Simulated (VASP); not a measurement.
Write the native input for VASP 6.6.1 that does the following.

```
Task                   : single point
Functional             : PBEsol
Potentials or basis    : VASP PAW PBE potentials, release 64 (C)
Cutoff                 : 520 eV
k mesh                 : 16 × 16 × 10
Occupations            : fermi-dirac, width 0.1 eV
Spin                   : no spin polarisation
Dipole correction      : no
Further INCAR settings : ALGO = Normal; EDIFF = 1e-06; NBANDS = 11
```

The structure of C lies in POSCAR:

```
C
1.0
    2.1334614100     -1.2389186000      0.0000000000
    2.1211785900      1.2176454000      0.0000000000
   -1.3790700000      0.0068953500      3.5028300000
C
2
Direct
    0.8333560000      0.8333560000      0.0000930000
    0.1666440000      0.1666440000      0.9999070000
```

The input as run:

INCAR

```
SYSTEM = C
PREC = Accurate
ENCUT = 520
EDIFF = 1E-6
ISMEAR = -1
SIGMA = 0.1
LREAL = .FALSE.
LASPH = .TRUE.
NELM = 80
ALGO = Normal
ISIF = 2
LWAVE = .FALSE.
LCHARG = .FALSE.
GGA = PS
NBANDS = 11
```

KPOINTS

```
Automatic mesh
0
G
  16 16 10
  0 0 0
```

Potentials or basis: VASP PAW PBE potentials, release 64 (C).

Run with:

```console
$ cat potpaw_PBE.64/C/POTCAR > POTCAR
$ mpirun -np 1 vasp_std > vasp.out
```

It gave:

| Item | Value |
| --- | --- |
| Pressure | 1.6 GPa |
| Largest force | 0.132 eV/Å |

Caveat: this functional lacks dispersion, which binds layers or chains, so the pressure and a relaxed spacing across them are unreliable; the PAW data sets were made with another functional, which shifts forces and pressure a little.

Run time: 95 s on 1 thread of Oxide Virtual Turin-like Processor, on a shared host, peak memory 0.26 GiB.
